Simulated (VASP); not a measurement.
**AgO: single point with PBE**

Crystal: AgO.

```
Ag O
1.0
     2.88801    0.00000    0.00000
     0.00000    2.88801    0.00000
     0.00000    0.00000    2.88532
Ag O
1 1
Direct
  0.00000 0.00000 0.00000
  0.50000 0.50000 0.50000
```

| Quantity | Value |
| --- | --- |
| Program | VASP 6.6.1 |
| Task | single point |
| Functional | PBE |
| Potentials or basis | VASP PAW PBE potentials, release 64 (Ag, O) |
| Cutoff | 600 eV |
| k mesh | 9 × 9 × 7 |
| Occupations | fermi-dirac, width 0.05 eV |
| Spin | no spin polarisation |
| Dipole correction | no |
| Further INCAR settings | ALGO = Normal; EDIFF = 1e-06; NBANDS = 16 |

```yaml
Pressure: -0.4 GPa
Band_gap_on_the_k_mesh: zero (an odd number of electrons rules out a gap without spin polarisation)
```

Levels at points of the mesh, in eV from the Fermi level:
```csv
k point,band 7,band 8,band 9,band 10,band 11,band 12
"(0.00, 0.00, 0.00)",-1.43,-1.43,-1.43,0.21,16.34,16.35
```

It took 20 s on 1 thread of Intel(R) Xeon(R) Processor (Emerald Rapids) (shared host), peak memory 0.15 GiB.

Caveat: an odd number of electrons without spin polarisation forces a metal; a magnetic or distorted state may lie lower.
